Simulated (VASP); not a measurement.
# SnO2 (P4_2/mnm) in VASP: a series of runs

SnO2 is run at these levels: PBE; tasks: single point.

Program: VASP 6.6.1. These are calculated values, not measurements. Logs are shortened: lines on timing, memory, paths and dates and some standing lists are left out, and cuts for length are marked.

### Step 1. The cell of the first run

The structure is tetragonal, space group P4_2/mnm (No. 136). The conventional cell has a = 4.827 Å, b = 4.827 Å, c = 3.238 Å, α = 90.00°, β = 90.00°, γ = 90.00°. Within 2.8 Å of Sn (site symmetry mmm) lie 6 O at 2.09 Å. Within 2.8 Å of O (site symmetry m2m) lie 3 Sn at 2.09 Å and 1 O at 2.64 Å.

### Step 2. Single point, PBE

INCAR

```
  ALGO = Normal
  EDIFF = 1E-6
  ENCUT = 600
  GGA = PE
  GGA_COMPAT = F
  ISIF = 2
  ISMEAR = 0
  LASPH = T
  LCHARG = T
  LELF = T
  LREAL = F
  LVHAR = T
  LWAVE = F
  NBANDS = 35
  NELM = 120
  PREC = Accurate
  SIGMA = 0.01
```

KPOINTS

```
k-points
0
Gamma
  6 6 9
```

POSCAR

```
SnO2
1.0
    4.8274600288      0.0000000000      0.0000000000
    0.0000000000      4.8274600288      0.0000000000
    0.0000000000      0.0000000000      3.2379533430
Sn O
2 4
Direct
    0.5000000000      0.5000000000      0.5000000000
    0.0000000000      0.0000000000      0.0000000000
    0.1934028952      0.8065971048      0.5000000000
    0.8065971048      0.1934028952      0.5000000000
    0.3065971048      0.3065971048      0.0000000000
    0.6934028952      0.6934028952      0.0000000000
```

Potentials or basis: VASP PAW PBE potentials, release 64 (Sn_d, O).

Started as:

```sh
$ cat potpaw_PBE.64/Sn_d/POTCAR potpaw_PBE.64/O/POTCAR > POTCAR
$ mpirun -np 1 vasp_std > vasp.out
```

OUTCAR:

```text
EDIFF = 1E-6
   ENCUT = 600
   GGA = PE
   ISIF = 2
   ISMEAR = 0
   LASPH = T
   LREAL = F
   NELM = 120
   PREC = Accurate

 ion  position               nearest neighbor table
   1  0.500  0.500  0.500-   5 2.09   6 2.09   5 2.09   6 2.09   3 2.09   4 2.09
   2  0.000  0.000  0.000-   3 2.09   4 2.09   3 2.09   4 2.09   5 2.09   6 2.09
   3  0.193  0.807  0.500-   2 2.09   2 2.09   1 2.09
   4  0.807  0.193  0.500-   2 2.09   2 2.09   1 2.09
   5  0.307  0.307  0.000-   1 2.09   1 2.09   2 2.09
   6  0.693  0.693  0.000-   1 2.09   1 2.09   2 2.09

  LATTYP: Found a simple tetragonal cell.
 ALAT       =     4.8274600288
 C/A-ratio  =     0.6707364377

  Lattice vectors:

 A1 = (   4.8274600288,   0.0000000000,   0.0000000000)
 A2 = (   0.0000000000,   4.8274600288,   0.0000000000)
 A3 = (   0.0000000000,   0.0000000000,   3.2379533430)

Analysis of symmetry for initial positions (statically):
=====================================================================
 Subroutine PRICEL returns:
 Original cell was already a primitive cell.

 Routine SETGRP: Setting up the symmetry group for a
 simple tetragonal supercell.

 Subroutine GETGRP returns: Found 16 space group operations
 (whereof  8 operations were pure point group operations)
 out of a pool of 16 trial point group operations.

The static configuration has the point symmetry D_2h.
 The point group associated with its full space group is D_4h.

Analysis of symmetry for dynamics (positions and initial velocities):
=====================================================================
 Subroutine PRICEL returns:
 Original cell was already a primitive cell.

 Routine SETGRP: Setting up the symmetry group for a
 simple tetragonal supercell.

 Subroutine GETGRP returns: Found 16 space group operations
 (whereof  8 operations were pure point group operations)
 out of a pool of 16 trial point group operations.

The dynamic configuration has the point symmetry D_2h.
 The point group associated with its full space group is D_4h.

 Subroutine INISYM returns: Found 16 space group operations
 (whereof  8 operations are pure point group operations),
 and found     1 'primitive' translations

----------------------------------------------------------------------------------------

                                     Primitive cell
[... 99 lines left out ...]
   EDIFF  = 0.1E-05   stopping-criterion for ELM
   LREAL  =      F    real-space projection
   EDIFFG = 0.1E-04   stopping-criterion for IOM
   NSW    =      0    number of steps for IOM
   IBRION =     -1    ionic relax: 0-MD 1-quasi-New 2-CG
   NFREE  =      0    steps in history (QN), initial steepest desc. (CG)
   ISIF   =      2    stress and relaxation
   ISYM   =      2    0-nonsym 1-usesym 2-fastsym
   POTIM  = 0.5000    time-step for ionic-motion
   TEBEG  =    0.0;   TEEND  =   0.0 temperature during run
   PSTRESS=    0.0 pullay stress
   NELECT =      52.0000    total number of electrons
   NUPDOWN=      -1.0000    fix difference up-down
   EMIN   =  10.00;   EMAX   =-10.00  energy-range for DOS
   EFERMI =   0.00;   METHOD = LEGACY
   ISMEAR =     0;   SIGMA  =   0.01  broadening in eV -4-tet -1-fermi 0-gaus
   EFERMI_NEDOS =   21; number of points for ismear=-14 and -15
   IALGO  =     38    algorithm
   IMIX   =      4    mixing-type and parameters
     AMIX     =   0.40;   BMIX     =  1.00
     AMIX_MAG =   1.60;   BMIX_MAG =  1.00
  volume/ion in A,a.u.               =      12.58        84.87
  Fermi-wavevector in a.u.,A,eV,Ry     =   1.446017  2.732575 28.449294  2.090964
  Thomas-Fermi vector in A             =   2.564133
   LORBIT       =      0    0 simple, 1 ext, 2 COOP (PROOUT), +10 PAW based schemes
   GGA     = PE    functional components
   LHFCALC =     F    Hartree Fock is set to
   AEXX    =    0.0000 exact exchange contribution
   IVDW    =     0    specifies the selected vdW correction
   LEPSILON=     F    determine dielectric tensor
   LRPA    =     F    only Hartree local field effects (RPA)
 non-spin polarized calculation
 Gauss-broadening in eV      SIGMA  =   0.01
  energy-cutoff  :      600.00
  volume of cell :       75.46
 maximum number of plane-waves:      2553
 NGX is ok and might be reduce to    40

 number of electron      52.0000001 magnetization

 Free energy of the ion-electron system (eV)
  ---------------------------------------------------
  ext. energy  EPLUGINS =         0.00000000
  ---------------------------------------------------
  free energy    TOTEN  =       -37.32021093 eV

  energy without entropy =      -37.32021093  energy(sigma->0) =      -37.32021093

 E-fermi :   5.6650     XC(G=0): -10.9760

 val. band max:        5.5298956400   @ k =   0.0000   0.0000   0.0000
 cond. band min:       6.2004615121   @ k =   0.0000   0.0000   0.0000
 fundamental gap:      0.6705658721
 Fermi energy:         5.6650201155

 k-point     1 :       0.0000    0.0000    0.0000
  band No.  band energies     occupation
      1     -15.5047      2.00000
      2     -14.8405      2.00000
      3     -14.6469      2.00000
      4     -14.6195      2.00000
      5     -14.6195      2.00000
      6     -14.5537      2.00000
[... 901 lines left out ...]
     34      17.5494      0.00000
     35      17.8298      0.00000

 [... further k-points ...]

------------------------ aborting loop because EDIFF is reached ----------------------------------------

  FORCE on cell =-STRESS in cart. coord.  units (eV):
  Direction    XX          YY          ZZ          XY          YZ          ZX
  --------------------------------------------------------------------------------------
  -------------------------------------------------------------------------------------
  Total        0.1663108      0.1663108      0.3036933      0.0000000      0.0000000      0.0000000
  in kB        3.5312059      3.5312059      6.4481910      0.0000000      0.0000000      0.0000000
  external PRESSURE =       4.5035342 kB  Pullay stress =       0.0000000 kB

 VOLUME and BASIS-vectors are now :
 -----------------------------------------------------------------------------
  energy-cutoff  :      600.00
  volume of cell :       75.46
      direct lattice vectors                 reciprocal lattice vectors
     4.827460029  0.000000000  0.000000000     0.207148271  0.000000000  0.000000000
     0.000000000  4.827460029  0.000000000     0.000000000  0.207148271  0.000000000
     0.000000000  0.000000000  3.237953343     0.000000000  0.000000000  0.308837063

 POSITION                                       TOTAL-FORCE (eV/Angst)
 -----------------------------------------------------------------------------------
      2.41373      2.41373      1.61898        -0.000000      0.000000      0.000000
      0.00000      0.00000      0.00000        -0.000000      0.000000      0.000000
      0.93364      3.89382      1.61898         0.013498     -0.013498     -0.000000
      3.89382      0.93364      1.61898        -0.013498      0.013498      0.000000
      1.48009      1.48009      0.00000        -0.013498     -0.013498     -0.000000
      3.34737      3.34737      0.00000         0.013498      0.013498      0.000000
 -----------------------------------------------------------------------------------
    total drift:                                0.000000      0.000000     -0.000000

  FREE ENERGIE OF THE ION-ELECTRON SYSTEM (eV)
  ---------------------------------------------------
  free  energy   TOTEN  =       -37.3202109320 eV

  energy  without entropy=      -37.3202109320  energy(sigma->0) =      -37.32021093
```

OSZICAR:

```text
N       E                     dE             d eps       ncg     rms          rms(c)
DAV:   1     0.668344034869E+03    0.66834E+03   -0.27915E+04  3872   0.249E+03
DAV:   2     0.654816638242E+02   -0.60286E+03   -0.56955E+03  3780   0.654E+02
DAV:   3    -0.376984812037E+02   -0.10318E+03   -0.10110E+03  3832   0.217E+02
DAV:   4    -0.433071707010E+02   -0.56087E+01   -0.55660E+01  4461   0.543E+01
DAV:   5    -0.434499077235E+02   -0.14274E+00   -0.14250E+00  4321   0.915E+00    0.156E+01
DAV:   6    -0.372522060239E+02    0.61977E+01   -0.17583E+01  5574   0.644E+01    0.604E+00
DAV:   7    -0.373517714560E+02   -0.99565E-01   -0.20038E+00  3936   0.790E+00    0.318E+00
DAV:   8    -0.373273043361E+02    0.24467E-01   -0.18819E-01  5274   0.389E+00    0.737E-01
DAV:   9    -0.373193227752E+02    0.79816E-02   -0.34801E-02  5676   0.280E+00    0.130E-01
DAV:  10    -0.373201270975E+02   -0.80432E-03   -0.41511E-03  4537   0.561E-01    0.469E-02
DAV:  11    -0.373202125129E+02   -0.85415E-04   -0.19485E-04  5324   0.117E-01    0.203E-02
DAV:  12    -0.373202136838E+02   -0.11709E-05   -0.12660E-05  5251   0.256E-02    0.130E-02
DAV:  13    -0.373202106573E+02    0.30265E-05   -0.84808E-06  4222   0.379E-02    0.262E-03
DAV:  14    -0.373202109320E+02   -0.27466E-06   -0.61633E-07  2233   0.558E-03
   1 F= -.37320211E+02 E0= -.37320211E+02  d E =-.880408E-84
```

stdout:

```text
POSCAR found type information on POSCAR SnO
 POSCAR found :  2 types and       6 ions
 scaLAPACK will be used
 LDA part: xc-table for (Slater+PW92), standard interpolation
 POSCAR, INCAR and KPOINTS ok, starting setup
 FFT: planning ... GRIDC
 FFT: planning ... GRID_SOFT
 FFT: planning ... GRID
 WAVECAR not read
 entering main loop
```

Run time: 3.2 min. Hardware: 1 thread of Oxide Virtual Turin-like, shared host; peak memory 0.24 GiB.

Results:

| Item | Value |
| --- | --- |
| Free energy | -37.3202 eV |
| Pressure | 0.5 GPa |
| Largest force | 0.019 eV/Å |
| Band gap on the k mesh | 0.67 eV |

Forces on the atoms (eV/Å):
```
Sn   0.000  0.000  0.000
Sn   0.000  0.000  0.000
O    0.013 -0.013  0.000
O   -0.013  0.013  0.000
O   -0.013 -0.013  0.000
O    0.013  0.013  0.000
```

Caveat: semilocal functionals underestimate gaps, and a narrow one can read as zero; spin-orbit coupling is left out, which moves the levels of the heavy elements.

### Step 3. Single point, PBE

INCAR

```
SYSTEM = SnO2
PREC     = Accurate       ! precision mode
ENCUT    = 600            ! plane-wave cutoff, eV
EDIFF    = 1E-6           ! SCF threshold, eV
ISMEAR   = 0              ! smearing method
SIGMA    = 0.01           ! smearing width, eV
LREAL    = .False.        ! projectors in reciprocal space
LASPH    = .True.         ! aspherical terms in the spheres
NELM     = 120            ! most SCF steps
ALGO     = Normal         ! electronic algorithm
ISIF     = 2              ! what is computed and relaxed
LWAVE    = .False.        ! write WAVECAR
LCHARG   = .False.        ! write CHGCAR
GGA      = PE             ! functional
NBANDS   = 35             ! bands
GGA_COMPAT= .False.
```

KPOINTS

```
Automatic mesh
0
Gamma
  6 6 9
  0 0 0
```

POSCAR

```
SnO2
1.0
    4.8274600288      0.0000000000      0.0000000000
    0.0000000000      4.8274600288      0.0000000000
    0.0000000000      0.0000000000      3.2379533430
Sn O
2 4
Direct
    0.5000000001      0.5000000001      0.5000000000
    0.0000000000      0.0000000000      0.0000000000
    0.1934029000      0.8065971002      0.5000000000
    0.8065971002      0.1934029000      0.5000000000
    0.3065971001      0.3065971001      0.0000000000
    0.6934029002      0.6934029002      0.0000000000
```

Potentials or basis: VASP PAW PBE potentials, release 64 (Sn_d, O).

Started as:

```sh
$ cat potpaw_PBE.64/Sn_d/POTCAR potpaw_PBE.64/O/POTCAR > POTCAR
$ mpirun -np 1 vasp_std > vasp.out
```

It took 3 min on 1 thread of Oxide Virtual Turin-like, shared host; peak memory 0.24 GiB.

It converged, with:

- Free energy: -37.3202 eV
- Pressure: 0.5 GPa
- Largest force: 0.019 eV/Å
- Band gap on the k mesh: 0.67 eV

Forces in eV/Å, atoms in the order of the input:
```
Sn   0.000  0.000  0.000
Sn   0.000  0.000  0.000
O    0.013 -0.013  0.000
O   -0.013  0.013  0.000
O   -0.013 -0.013  0.000
O    0.013  0.013  0.000
```

Stress tensor (GPa, compression positive):
```
0.35 0.00 0.00
0.00 0.35 0.00
0.00 0.00 0.64
```

Levels at points of the mesh, in eV from the valence-band top:
| k point | band 23 | band 24 | band 25 | band 26 | band 27 | band 28 | band 29 | band 30 |
| --- | --- | --- | --- | --- | --- | --- | --- | --- |
| (0.00, 0.00, 0.00) | -1.26 | -0.74 | -0.74 | 0.00 | 0.67 | 5.69 | 6.06 | 6.06 |
| (0.50, 0.00, 0.00) | -1.21 | -1.21 | -0.61 | -0.61 | 3.88 | 3.88 | 6.81 | 6.81 |
| (0.50, 0.50, 0.00) | -1.33 | -1.33 | -0.85 | -0.85 | 4.27 | 4.27 | 7.15 | 7.15 |

Caveat: semilocal functionals underestimate gaps, and a narrow one can read as zero; spin-orbit coupling is left out, which moves the levels of the heavy elements.
